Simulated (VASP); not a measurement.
Runs of VASP 6.6.1 on GaSb3. The structure is that of space group Fm-3m (No. 225), or close to it. The cells are those of the table. 

```tsv
cell	gap on the mesh (eV)	pressure (GPa)
a = 5.276 Å, angles 60.0°, 4 atoms	none	-1.5
a = 5.311 Å, angles 60.0°, 4 atoms	none	-2.4
a = 5.240 Å, angles 60.0°, 4 atoms	none	(a)
a = 5.345 Å, angles 60.0°, 4 atoms	none	-3.2
```

Alike in all rows: task single point; level r2SCAN; potentials or basis VASP PAW PBE potentials, release 64 (Sb, Ga_d); no spin polarisation; k mesh 6 × 6 × 6; cutoff (eV) 550; smearing fermi-dirac 0.05 eV.

Task: Estimate the missing entries.

Result: (a) -0.5.

Caveats: the PAW data sets were made with another functional, which shifts forces and pressure a little; spin-orbit coupling is left out, which moves the levels of the heavy elements; the cell stands under tension (at least some runs).

A k mesh can miss the band edges, and the runs leave out spin-orbit coupling on Ga, Sb.

A gap of «none» marks levels without a gap at the run's occupations.

Timing: 4 timed runs behind this (r2SCAN single point; inputs of 4 atoms) took 56 s to 4 min of wall time each, on one MPI rank of Intel Xeon (Emerald Rapids) or Intel Xeon 8481C. Launch command: `mpirun -np 1 vasp_std > vasp.out`. The hosts were shared with other jobs.
